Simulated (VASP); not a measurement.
# AcP (F-43m) in VASP: further runs

AcP is run at these levels: PBEsol; tasks: single point.

Everything below comes from runs of VASP 6.6.1. Logs are shortened: lines on timing, memory, paths and dates and some standing lists are left out, and cuts for length are marked.

## 1. The cell of the first run

Symmetry: F-43m, No. 216, cubic system. The conventional cell has a = 6.787 Å, b = 6.787 Å, c = 6.787 Å, α = 90.00°, β = 90.00°, γ = 90.00°. Within 3.9 Å of Ac (site symmetry -43m) lie 4 P at 2.94 Å. P (site symmetry -43m) has 4 Ac at 2.94 Å within 3.9 Å.

## 2. Single point, PBEsol

File INCAR:

```
SYSTEM = AcP
PREC = Accurate
ENCUT = 520
EDIFF = 1E-7
ISMEAR = 0
SIGMA = 0.05
LREAL = .False.
LASPH = .True.
NELM = 80
ALGO = Normal
ISIF = 2
LWAVE = .False.
LCHARG = .True.
GGA = PS
LELF = .True.
LVHAR = .True.
NBANDS = 15
```

File KPOINTS:

```
regular mesh
0
Gamma
  6 6 6
  0 0 0
```

File POSCAR:

```
AcP
1.0
    0.0000000000      3.3933350485      3.3933350485
    3.3933350485      0.0000000000      3.3933350485
    3.3933350485      3.3933350485      0.0000000000
Ac P
1 1
Direct
    0.0000000000      0.0000000000      0.0000000000
    0.2500000000      0.2500000000      0.2500000000
```

Potentials or basis: VASP PAW PBE potentials, release 64 (Ac, P).

Run with:

```sh
$ cat potpaw_PBE.64/Ac/POTCAR potpaw_PBE.64/P/POTCAR > POTCAR
$ mpirun -np 1 vasp_std > vasp.out
```

OUTCAR:

```text
SYSTEM = AcP
   PREC = Accurate
   ENCUT = 520
   EDIFF = 1E-7
   ISMEAR = 0
   LREAL = .False.
   LASPH = .True.
   NELM = 80
   ISIF = 2
   GGA = PS

 ion  position               nearest neighbor table
   1  0.000  0.000  0.000-   2 2.94   2 2.94   2 2.94   2 2.94
   2  0.250  0.250  0.250-   1 2.94   1 2.94   1 2.94   1 2.94

  LATTYP: Found a face centered cubic cell.
 ALAT       =     6.7866700970

  Lattice vectors:

 A1 = (   0.0000000000,   3.3933350485,   3.3933350485)
 A2 = (   3.3933350485,   0.0000000000,   3.3933350485)
 A3 = (   3.3933350485,   3.3933350485,   0.0000000000)

Analysis of symmetry for initial positions (statically):
=====================================================================
 Subroutine PRICEL returns:
 Original cell was already a primitive cell.

 Routine SETGRP: Setting up the symmetry group for a
 face centered cubic supercell.

 Subroutine GETGRP returns: Found 24 space group operations
 (whereof 24 operations were pure point group operations)
 out of a pool of 48 trial point group operations.

The static configuration has the point symmetry T_d .

Analysis of symmetry for dynamics (positions and initial velocities):
=====================================================================
 Subroutine PRICEL returns:
 Original cell was already a primitive cell.

 Routine SETGRP: Setting up the symmetry group for a
 face centered cubic supercell.

 Subroutine GETGRP returns: Found 24 space group operations
 (whereof 24 operations were pure point group operations)
 out of a pool of 48 trial point group operations.

The dynamic configuration has the point symmetry T_d .

 Subroutine INISYM returns: Found 24 space group operations
 (whereof 24 operations are pure point group operations),
 and found     1 'primitive' translations

----------------------------------------------------------------------------------------

                                     Primitive cell

  volume of cell :      78.1466

  direct lattice vectors                    reciprocal lattice vectors
     0.000000000  3.393335049  3.393335049    -0.147347666  0.147347666  0.147347666
     3.393335049  0.000000000  3.393335049     0.147347666 -0.147347666  0.147347666
     3.393335049  3.393335049  0.000000000     0.147347666  0.147347666 -0.147347666

  length of vectors
     4.798900447  4.798900447  4.798900447     0.255213644  0.255213644  0.255213644

  position of ions in fractional coordinates (direct lattice)
     0.000000000  0.000000000  0.000000000
[... 74 lines left out ...]
   NFREE  =      0    steps in history (QN), initial steepest desc. (CG)
   ISIF   =      2    stress and relaxation
   ISYM   =      2    0-nonsym 1-usesym 2-fastsym
   POTIM  = 0.5000    time-step for ionic-motion
   TEBEG  =    0.0;   TEEND  =   0.0 temperature during run
   PSTRESS=    0.0 pullay stress
   NELECT =      16.0000    total number of electrons
   NUPDOWN=      -1.0000    fix difference up-down
   EMIN   =  10.00;   EMAX   =-10.00  energy-range for DOS
[... 5 lines left out ...]
     AMIX     =   0.40;   BMIX     =  1.00
     AMIX_MAG =   1.60;   BMIX_MAG =  1.00
  volume/ion in A,a.u.               =      39.07       263.68
  Fermi-wavevector in a.u.,A,eV,Ry     =   0.964891  1.823379 12.667213  0.931014
  Thomas-Fermi vector in A             =   2.094561
   LORBIT       =      0    0 simple, 1 ext, 2 COOP (PROOUT), +10 PAW based schemes
   GGA     = PS    functional components
   LHFCALC =     F    Hartree Fock is set to
   AEXX    =    0.0000 exact exchange contribution
   IVDW    =     0    specifies the selected vdW correction
   LEPSILON=     F    determine dielectric tensor
   LRPA    =     F    only Hartree local field effects (RPA)
 non-spin polarized calculation
 Gauss-broadening in eV      SIGMA  =   0.05
  energy-cutoff  :      520.00
  volume of cell :       78.15
 maximum number of plane-waves:      2126
   NGX = 17   NGY = 17   NGZ = 17

 number of electron      16.0000001 magnetization

 Free energy of the ion-electron system (eV)
  ---------------------------------------------------
  ext. energy  EPLUGINS =         0.00000000
  ---------------------------------------------------
  free energy    TOTEN  =       -12.18209787 eV

  energy without entropy =      -12.18209787  energy(sigma->0) =      -12.18209787

 E-fermi :   3.4785     XC(G=0):  -8.4665

 val. band max:        3.1998455345   @ k =   0.5000   0.5000   0.0000
 cond. band min:       4.4025514529   @ k =   0.0000   0.0000   0.0000
 fundamental gap:      1.2027059184
 Fermi energy:         3.4784757500

 k-point     1 :       0.0000    0.0000    0.0000
  band No.  band energies     occupation
      1     -31.1156      2.00000
      2     -10.8319      2.00000
      3     -10.8319      2.00000
      4     -10.8319      2.00000
      5      -5.4153      2.00000
      6       1.8887      2.00000
      7       1.8887      2.00000
      8       1.8887      2.00000
      9       4.4026      0.00000
     10       6.5108      0.00000
     11       6.5108      0.00000
     12       8.0250      0.00000
     13       8.0250      0.00000
     14       8.0250      0.00000
[... 257 lines left out ...]
      2     -11.2636      2.00000
      3     -11.0094      2.00000
      4     -10.9635      2.00000
      5      -4.3604      2.00000
      6       1.4386      2.00000
      7       2.5225      2.00000
      8       3.1921      2.00000
      9       4.6537      0.00000
     10       6.1295      0.00000
     11       7.5310      0.00000
     12       7.6251      0.00000
     13       8.9119      0.00000
     14       9.0092      0.00000
     15       9.4132      0.00000

------------------------ aborting loop because EDIFF is reached ----------------------------------------

  FORCE on cell =-STRESS in cart. coord.  units (eV):
  Direction    XX          YY          ZZ          XY          YZ          ZX
  --------------------------------------------------------------------------------------
  -------------------------------------------------------------------------------------
  Total        0.0052324      0.0052324      0.0052324      0.0000000      0.0000000     -0.0000000
  in kB        0.1072756      0.1072756      0.1072756      0.0000000      0.0000000     -0.0000000
  external PRESSURE =       0.1072756 kB  Pullay stress =       0.0000000 kB

 VOLUME and BASIS-vectors are now :
 -----------------------------------------------------------------------------
  energy-cutoff  :      520.00
  volume of cell :       78.15
      direct lattice vectors                 reciprocal lattice vectors
     0.000000000  3.393335049  3.393335049    -0.147347666  0.147347666  0.147347666
     3.393335049  0.000000000  3.393335049     0.147347666 -0.147347666  0.147347666
     3.393335049  3.393335049  0.000000000     0.147347666  0.147347666 -0.147347666

 POSITION                                       TOTAL-FORCE (eV/Angst)
 -----------------------------------------------------------------------------------
      0.00000      0.00000      0.00000         0.000000      0.000000      0.000000
      1.69667      1.69667      1.69667        -0.000000     -0.000000     -0.000000
 -----------------------------------------------------------------------------------
    total drift:                                0.000000      0.000000      0.000000

  FREE ENERGIE OF THE ION-ELECTRON SYSTEM (eV)
  ---------------------------------------------------
  free  energy   TOTEN  =       -12.1820978678 eV

  energy  without entropy=      -12.1820978678  energy(sigma->0) =      -12.18209787
```

OSZICAR:

```text
N       E                     dE             d eps       ncg     rms          rms(c)
DAV:   1     0.124922172395E+03    0.12492E+03   -0.58713E+03   480   0.917E+02
DAV:   2     0.259558545655E+01   -0.12233E+03   -0.11547E+03   512   0.215E+02
DAV:   3    -0.124709225165E+02   -0.15067E+02   -0.14203E+02   776   0.784E+01
DAV:   4    -0.132829978888E+02   -0.81208E+00   -0.80964E+00   820   0.185E+01
DAV:   5    -0.133187639630E+02   -0.35766E-01   -0.35759E-01   802   0.297E+00    0.139E+01
DAV:   6    -0.122363887386E+02    0.10824E+01   -0.23258E+00   634   0.605E+00    0.877E+00
DAV:   7    -0.121941225568E+02    0.42266E-01   -0.77738E-01   783   0.434E+00    0.362E+00
DAV:   8    -0.121873647477E+02    0.67578E-02   -0.20532E-01   683   0.198E+00    0.413E-01
DAV:   9    -0.121812658602E+02    0.60989E-02   -0.28541E-02   697   0.875E-01    0.230E-01
DAV:  10    -0.121819516005E+02   -0.68574E-03   -0.43486E-03   771   0.310E-01    0.130E-01
DAV:  11    -0.121820976362E+02   -0.14604E-03   -0.26075E-04   684   0.101E-01    0.401E-02
DAV:  12    -0.121820978867E+02   -0.25052E-06   -0.87396E-05   785   0.534E-02    0.283E-02
DAV:  13    -0.121820983978E+02   -0.51113E-06   -0.11633E-05   817   0.191E-02    0.101E-02
DAV:  14    -0.121820982013E+02    0.19657E-06   -0.13448E-06   708   0.681E-03    0.362E-03
DAV:  15    -0.121820978457E+02    0.35562E-06   -0.10250E-06   819   0.547E-03    0.184E-03
DAV:  16    -0.121820978678E+02   -0.22151E-07   -0.54358E-08   555   0.155E-03
   1 F= -.12182098E+02 E0= -.12182098E+02  d E =-.343778E-16
```

stdout:

```text
POSCAR found type information on POSCAR AcP
 POSCAR found :  2 types and       2 ions
 scaLAPACK will be used
 -----------------------------------------------------------------------------
|                                                                             |
|                                                                             |
|     You enforced a specific xc type in the INCAR file but a different       |
|     I HOPE YOU KNOW WHAT YOU ARE DOING!                                     |
|                                                                             |
 -----------------------------------------------------------------------------

 LDA part: xc-table for (Slater+PW92), standard interpolation
 POSCAR, INCAR and KPOINTS ok, starting setup
 FFT: planning ... GRIDC
 FFT: planning ... GRID_SOFT
 FFT: planning ... GRID
 WAVECAR not read
 entering main loop
```

Wall time 46 s (1 thread of AMD EPYC 7R43 (Zen 3), shared host); peak memory 0.18 GiB.

What came out:

```yaml
Free_energy: -12.1821 eV
Pressure: 0.0 GPa
Band_gap_on_the_k_mesh: 1.20 eV (least direct gap 1.46 eV)
```

Caveat: the PAW data sets were made with another functional, which shifts forces and pressure a little; spin-orbit coupling is left out, which moves the levels of the heavy elements.

## 3. Single point, PBEsol (38.29 Å³/atom)

This run uses another cell than the first one, of 38.29 Å³/atom.

File INCAR:

```
SYSTEM = AcP
PREC = Accurate ; ENCUT = 520
EDIFF = 1E-7 ; ISMEAR = 0
SIGMA = 0.05 ; LREAL = .False.
LASPH = .True. ; NELM = 60
ALGO = Normal ; ISIF = 2
LWAVE = .False. ; LCHARG = .False.
GGA = PS ; NBANDS = 15
```

File KPOINTS:

```
Automatic mesh
0
Gamma
  6 6 6
  0 0 0
```

File POSCAR:

```
AcP
1.0
    0.0000000000      3.3705603016      3.3705603016
    3.3705603016      0.0000000000      3.3705603016
    3.3705603016      3.3705603016      0.0000000000
Ac P
1 1
Direct
    0.0000000000      0.0000000000      0.0000000000
    0.2500000000      0.2500000000      0.2500000000
```

Potentials or basis: VASP PAW PBE potentials, release 64 (Ac, P).

Run with:

```sh
$ cat potpaw_PBE.64/Ac/POTCAR potpaw_PBE.64/P/POTCAR > POTCAR
$ mpirun -np 1 vasp_std > vasp.out
```

OUTCAR:

```text
SYSTEM = AcP
   PREC = Accurate
   ENCUT = 520
   EDIFF = 1E-7
   ISMEAR = 0
   LREAL = .False.
   LASPH = .True.
   NELM = 60
   ISIF = 2
   GGA = PS

 ion  position               nearest neighbor table
   1  0.000  0.000  0.000-   2 2.92   2 2.92   2 2.92   2 2.92
   2  0.250  0.250  0.250-   1 2.92   1 2.92   1 2.92   1 2.92

  LATTYP: Found a face centered cubic cell.
 ALAT       =     6.7411206032

  Lattice vectors:

 A1 = (   0.0000000000,   3.3705603016,   3.3705603016)
 A2 = (   3.3705603016,   0.0000000000,   3.3705603016)
 A3 = (   3.3705603016,   3.3705603016,   0.0000000000)

Analysis of symmetry for initial positions (statically):
=====================================================================
 Subroutine PRICEL returns:
 Original cell was already a primitive cell.

 Routine SETGRP: Setting up the symmetry group for a
 face centered cubic supercell.

 Subroutine GETGRP returns: Found 24 space group operations
 (whereof 24 operations were pure point group operations)
 out of a pool of 48 trial point group operations.

The static configuration has the point symmetry T_d .

Analysis of symmetry for dynamics (positions and initial velocities):
=====================================================================
 Subroutine PRICEL returns:
 Original cell was already a primitive cell.

 Routine SETGRP: Setting up the symmetry group for a
 face centered cubic supercell.

 Subroutine GETGRP returns: Found 24 space group operations
 (whereof 24 operations were pure point group operations)
 out of a pool of 48 trial point group operations.

The dynamic configuration has the point symmetry T_d .

 Subroutine INISYM returns: Found 24 space group operations
 (whereof 24 operations are pure point group operations),
 and found     1 'primitive' translations

----------------------------------------------------------------------------------------

                                     Primitive cell

  volume of cell :      76.5837
[... 109 lines left out ...]
   LEPSILON=     F    determine dielectric tensor
   LRPA    =     F    only Hartree local field effects (RPA)
 non-spin polarized calculation
 Gauss-broadening in eV      SIGMA  =   0.05
  energy-cutoff  :      520.00
  volume of cell :       76.58
 maximum number of plane-waves:      2085
   NGX = 17   NGY = 17   NGZ = 17

 number of electron      16.0000001 magnetization

 Free energy of the ion-electron system (eV)
  ---------------------------------------------------
  ext. energy  EPLUGINS =         0.00000000
  ---------------------------------------------------
  free energy    TOTEN  =       -12.17738875 eV

  energy without entropy =      -12.17738875  energy(sigma->0) =      -12.17738875

 E-fermi :   3.6830     XC(G=0):  -8.5461

 val. band max:        3.3482431839   @ k =   0.5000   0.5000   0.0000
 cond. band min:       4.5537186092   @ k =   0.0000   0.0000   0.0000
 fundamental gap:      1.2054754253
 Fermi energy:         3.6829608904

 k-point     1 :       0.0000    0.0000    0.0000
  band No.  band energies     occupation
      1     -30.9173      2.00000
      2     -10.6454      2.00000
      3     -10.6454      2.00000
      4     -10.6454      2.00000
      5      -5.3266      2.00000
      6       1.9819      2.00000
      7       1.9819      2.00000
      8       1.9819      2.00000
      9       4.5537      0.00000
     10       6.6664      0.00000
     11       6.6664      0.00000
     12       8.1843      0.00000
     13       8.1843      0.00000
     14       8.1843      0.00000
[... 257 lines left out ...]
      2     -11.1152      2.00000
      3     -10.8377      2.00000
      4     -10.7882      2.00000
      5      -4.2112      2.00000
      6       1.5348      2.00000
      7       2.6490      2.00000
      8       3.3350      2.00000
      9       4.7873      0.00000
     10       6.2862      0.00000
     11       7.7157      0.00000
     12       7.7862      0.00000
     13       9.0888      0.00000
     14       9.2102      0.00000
     15       9.6393      0.00000

------------------------ aborting loop because EDIFF is reached ----------------------------------------

  FORCE on cell =-STRESS in cart. coord.  units (eV):
  Direction    XX          YY          ZZ          XY          YZ          ZX
  --------------------------------------------------------------------------------------
  -------------------------------------------------------------------------------------
  Total        0.4547485      0.4547485      0.4547485      0.0000000      0.0000000      0.0000000
  in kB        9.5136142      9.5136142      9.5136142      0.0000000      0.0000000      0.0000000
  external PRESSURE =       9.5136142 kB  Pullay stress =       0.0000000 kB

 VOLUME and BASIS-vectors are now :
 -----------------------------------------------------------------------------
  energy-cutoff  :      520.00
  volume of cell :       76.58
      direct lattice vectors                 reciprocal lattice vectors
     0.000000000  3.370560302  3.370560302    -0.148343289  0.148343289  0.148343289
     3.370560302  0.000000000  3.370560302     0.148343289 -0.148343289  0.148343289
     3.370560302  3.370560302  0.000000000     0.148343289  0.148343289 -0.148343289

 POSITION                                       TOTAL-FORCE (eV/Angst)
 -----------------------------------------------------------------------------------
      0.00000      0.00000      0.00000        -0.000000      0.000000      0.000000
      1.68528      1.68528      1.68528         0.000000     -0.000000     -0.000000
 -----------------------------------------------------------------------------------
    total drift:                                0.000000      0.000000      0.000000

  FREE ENERGIE OF THE ION-ELECTRON SYSTEM (eV)
  ---------------------------------------------------
  free  energy   TOTEN  =       -12.1773887469 eV

  energy  without entropy=      -12.1773887469  energy(sigma->0) =      -12.17738875
```

stdout:

```text
POSCAR found type information on POSCAR AcP
 POSCAR found :  2 types and       2 ions
 scaLAPACK will be used
 -----------------------------------------------------------------------------
|                                                                             |
|                                                                             |
|     You enforced a specific xc type in the INCAR file but a different       |
|     I HOPE YOU KNOW WHAT YOU ARE DOING!                                     |
|                                                                             |
 -----------------------------------------------------------------------------

 LDA part: xc-table for (Slater+PW92), standard interpolation
 POSCAR, INCAR and KPOINTS ok, starting setup
 FFT: planning ... GRIDC
 FFT: planning ... GRID_SOFT
 FFT: planning ... GRID
 WAVECAR not read
 entering main loop
```

Run time: 47 s. Hardware: 1 thread of AMD EPYC 7R43 (Zen 3), shared host; peak memory 0.17 GiB.

Results:

```
Free energy            : -12.1774 eV
Pressure               : 1.0 GPa
Band gap on the k mesh : 1.21 eV (least direct gap 1.45 eV)
```

Levels at points of the mesh, in eV from the valence-band top:
| k point | band 4 | band 5 | band 6 | band 7 | band 8 | band 9 | band 10 | band 11 | band 12 | band 13 |
| --- | --- | --- | --- | --- | --- | --- | --- | --- | --- | --- |
| (0.00, 0.00, 0.00) | -13.99 | -8.67 | -1.37 | -1.37 | -1.37 | 1.21 | 3.32 | 3.32 | 4.84 | 4.84 |
| (0.50, 0.00, 0.00) | -14.05 | -7.88 | -1.27 | -0.95 | -0.95 | 2.93 | 3.42 | 3.65 | 3.65 | 4.61 |
| (0.50, 0.50, 0.00) | -14.13 | -7.58 | -2.26 | 0.00 | 0.00 | 1.52 | 3.03 | 4.55 | 4.55 | 5.03 |

Caveat: the PAW data sets were made with another functional, which shifts forces and pressure a little; spin-orbit coupling is left out, which moves the levels of the heavy elements.
